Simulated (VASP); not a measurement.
# SiO2 (P2) in VASP: a series of runs, part 2 of 2

VASP 6.6.1.

## Step 3: Single point, PBEsol (atoms displaced along a vibrational mode)

INCAR

```
SYSTEM = SiO2
PREC = Accurate
ENCUT = 600
EDIFF = 1E-6
ISMEAR = 0
SIGMA = 0.05
LREAL = .False.
LASPH = .True.
NELM = 120
ALGO = Normal
ISIF = 2
LWAVE = .False.
LCHARG = .True.
GGA = PS
LELF = .True.
LVHAR = .True.
NBANDS = 34
GGA_COMPAT = .False.
```

KPOINTS

```
Automatic mesh
0
Gamma
  6 6 4
  0 0 0
```

POSCAR

```
SiO2
1.0
    5.0797170108      0.0000000000      0.0000000000
   -2.5398585054      4.3991639754      0.0000000000
    0.0000000000      0.0000000000      5.5590141059
Si O
3 6
Direct
    0.5000000000      0.0000000000      0.0028106873
    0.5000000000      0.5000000000      0.3328798429
    0.0000000000      0.5000000000      0.6643094698
    0.4311700335      0.1949196043      0.1942105466
    0.1876704990      0.4246232733      0.4671570776
    0.8086787830      0.1992726674      0.8386323758
    0.5688299665      0.8050803957      0.1942105466
    0.8123295010      0.5753767267      0.4671570776
    0.1913212170      0.8007273326      0.8386323758
```

Potentials or basis: VASP PAW PBE potentials, release 64 (Si, O).

On the command line:

```console
> cat potpaw_PBE.64/Si/POTCAR potpaw_PBE.64/O/POTCAR > POTCAR
> mpirun -np 1 vasp_std > vasp.out
```

OUTCAR:

```text
SYSTEM = SiO2
   PREC = Accurate
   ENCUT = 600
   EDIFF = 1E-6
   ISMEAR = 0
   LREAL = .False.
   LASPH = .True.
   NELM = 120
   ISIF = 2
   GGA = PS

 ion  position               nearest neighbor table
   1  0.500  0.000  0.003-   4 1.61   7 1.61   6 1.65   9 1.65   2 3.13   2 3.13
   2  0.500  0.500  0.333-   4 1.61   7 1.61   5 1.62   8 1.62   1 3.13   1 3.13   3 3.14   3 3.14

   3  0.000  0.500  0.664-   5 1.62   8 1.62   6 1.65   9 1.65   2 3.14   2 3.14
   4  0.431  0.195  0.194-   2 1.61   1 1.61
   5  0.188  0.425  0.467-   2 1.62   3 1.62
[... 1108 lines left out ...]
  in kB       12.0324667     -4.8344187    -20.4699815    -31.2002307      0.0000000      0.0000000
  external PRESSURE =      -4.4239778 kB  Pullay stress =       0.0000000 kB

 VOLUME and BASIS-vectors are now :
 -----------------------------------------------------------------------------
  energy-cutoff  :      600.00
  volume of cell :      124.22
      direct lattice vectors                 reciprocal lattice vectors
     5.079717011  0.000000000  0.000000000     0.196861360  0.113657959  0.000000000
    -2.539858505  4.399163975  0.000000000     0.000000000  0.227315919  0.000000000
     0.000000000  0.000000000  5.559014106     0.000000000  0.000000000  0.179888013

 POSITION                                       TOTAL-FORCE (eV/Angst)
 -----------------------------------------------------------------------------------
      2.53986      0.00000      0.01562         0.000000      0.000000      0.047190
      1.26993      2.19958      1.85048         0.000000      0.000000      0.094293
     -1.26993      2.19958      3.69291         0.000000      0.000000     -0.188585
      1.69515      0.85748      1.07962        -1.050275      0.489806     -1.224733
     -0.12517      1.86799      2.59693         1.150283     -0.480677      1.503717
      3.60173      0.87663      4.66197        -0.881400      0.321014     -0.255433
      0.84470      3.54168      1.07962         1.050275     -0.489806     -1.224733
      2.66503      2.53118      2.59693        -1.150283      0.480677      1.503717
     -1.06188      3.52253      4.66197         0.881400     -0.321014     -0.255433
 -----------------------------------------------------------------------------------
    total drift:                                0.000000     -0.000000      0.000360

  FREE ENERGIE OF THE ION-ELECTRON SYSTEM (eV)
  ---------------------------------------------------
  free  energy   TOTEN  =       -73.1134377223 eV

  energy  without entropy=      -73.1134377223  energy(sigma->0) =      -73.11343772
```

stdout:

```text
POSCAR found type information on POSCAR SiO
 POSCAR found :  2 types and       9 ions
 scaLAPACK will be used
 -----------------------------------------------------------------------------
|                                                                             |
|                                                                             |
|     You enforced a specific xc type in the INCAR file but a different       |
|     I HOPE YOU KNOW WHAT YOU ARE DOING!                                     |
|                                                                             |
 -----------------------------------------------------------------------------

 LDA part: xc-table for (Slater+PW92), standard interpolation
 POSCAR, INCAR and KPOINTS ok, starting setup
 FFT: planning ... GRIDC
 FFT: planning ... GRID_SOFT
 FFT: planning ... GRID
 WAVECAR not read
 entering main loop
```

Wall time 5.8 min (1 thread of Oxide Virtual Turin-like, shared host); peak memory 0.37 GiB.

What came out:

| Quantity | Value |
| --- | --- |
| Free energy | -73.1134 eV |
| Pressure | -0.4 GPa |
| Largest force | 1.953 eV/Å |
| Band gap on the k mesh | 4.84 eV (least direct gap 5.00 eV) |

Forces on the atoms (eV/Å):
```
Si   0.000  0.000  0.047
Si   0.000  0.000  0.094
Si   0.000  0.000 -0.189
O   -1.050  0.490 -1.225
O    1.150 -0.481  1.504
O   -0.881  0.321 -0.255
O    1.050 -0.490 -1.225
O   -1.150  0.481  1.504
O    0.881 -0.321 -0.255
```

Caveat: the cell differs from its parent crystal (atoms displaced along a vibrational mode); the PAW data sets were made with another functional, which shifts forces and pressure a little. A k mesh can miss the band edges.

## Step 4: Single point, PBEsol (atoms displaced along a vibrational mode)

INCAR

```
SYSTEM = SiO2
PREC     = Accurate       ! precision mode
ENCUT    = 600            ! plane-wave cutoff, eV
EDIFF    = 1E-6           ! SCF threshold, eV
ISMEAR   = 0              ! smearing method
SIGMA    = 0.05           ! smearing width, eV
LREAL    = .False.        ! projectors in reciprocal space
LASPH    = .True.         ! aspherical terms in the spheres
NELM     = 120            ! most SCF steps
ALGO     = Normal         ! electronic algorithm
ISIF     = 2              ! what is computed and relaxed
LWAVE    = .False.        ! write WAVECAR
LCHARG   = .False.        ! write CHGCAR
GGA      = PS             ! functional
NBANDS   = 34             ! bands
GGA_COMPAT= .False.
```

KPOINTS is that of step 3.

POSCAR

```
SiO2
1.0
    5.0797170108      0.0000000000      0.0000000000
   -2.5398585054      4.3991639754      0.0000000000
    0.0000000000      0.0000000000      5.5590141059
Si O
3 6
Direct
    0.5000000000      0.0000000000     -0.0018737916
    0.5000000000      0.5000000000      0.3336356603
    0.0000000000      0.5000000000      0.6682381313
    0.4049906394      0.2162722613      0.1483040800
    0.2211049982      0.4093551462      0.5218952816
    0.7813288138      0.2133702193      0.8298006384
    0.5950093606      0.7837277387      0.1483040800
    0.7788950018      0.5906448538      0.5218952816
    0.2186711862      0.7866297807      0.8298006384
```

On the command line:

```console
> cat potpaw_PBE.64/Si/POTCAR potpaw_PBE.64/O/POTCAR > POTCAR
> mpirun -np 1 vasp_std > vasp.out
```

Run time: 4 min. Hardware: 1 thread of Oxide Virtual Turin-like, shared host; peak memory 0.37 GiB.

Results (log left out):

```yaml
Free_energy: -73.5987 eV
Pressure: 0.0 GPa
Largest_force: 1.266 eV/Å
Band_gap_on_the_k_mesh: 5.19 eV (least direct gap 5.44 eV)
```

Forces in eV/Å, atoms in the order of the input:
```
Si   0.000  0.000  0.228
Si   0.000  0.000  0.025
Si   0.000  0.000 -0.239
O    0.594 -0.334  0.872
O   -0.712  0.166 -1.033
O    0.563 -0.194  0.154
O   -0.594  0.334  0.872
O    0.712 -0.166 -1.033
O   -0.563  0.194  0.154
```

Stress tensor (GPa, compression positive):
```
-0.92  2.72  0.00
 2.72  1.55  0.00
 0.00  0.00 -0.63
```

Levels at points of the mesh, in eV from the valence-band top:
| k point | band 22 | band 23 | band 24 | band 25 | band 26 | band 27 |
| --- | --- | --- | --- | --- | --- | --- |
| (0.00, 0.00, 0.00) | -0.73 | -0.44 | -0.25 | 5.19 | 8.41 | 8.70 |
| (0.50, 0.00, 0.00) | -1.06 | -0.58 | -0.09 | 7.01 | 7.83 | 9.01 |
| (0.00, 0.50, 0.00) | -1.08 | -0.52 | -0.08 | 7.03 | 7.88 | 8.98 |
| (0.50, 0.50, 0.00) | -1.23 | -0.26 | -0.12 | 7.28 | 8.25 | 8.75 |
| (0.00, 0.00, 0.50) | -0.36 | -0.25 | 0.00 | 6.63 | 7.22 | 8.55 |
| (0.50, 0.00, 0.50) | -0.87 | -0.75 | -0.47 | 7.68 | 8.40 | 8.72 |
| (0.00, 0.50, 0.50) | -0.89 | -0.71 | -0.40 | 7.73 | 8.41 | 8.57 |
| (0.50, 0.50, 0.50) | -0.74 | -0.66 | -0.38 | 8.11 | 8.28 | 8.57 |

Caveat: the cell differs from its parent crystal (atoms displaced along a vibrational mode); the PAW data sets were made with another functional, which shifts forces and pressure a little.

## Step 5: The runs side by side

```csv
cell,gap on the mesh (eV),pressure (GPa),largest force (eV/Å)
"as given, atomic positions A",4.43,-0.8,2.63
"as given, atomic positions B",4.84,-0.4,1.95
"as given, atomic positions C",5.19,0.0,1.27
```

Alike in all rows: task single point; level PBEsol; potentials or basis VASP PAW PBE potentials, release 64 (Si, O); no spin polarisation; k mesh 6 × 6 × 4; cutoff (eV) 600; smearing gaussian 0.05 eV.

Caveats: the PAW data sets were made with another functional, which shifts forces and pressure a little; the stress differs along the axes, from -3 to 3 GPa (at least some runs).

Total energies depend on the potentials used, so only differences within one code and one set of settings carry meaning.
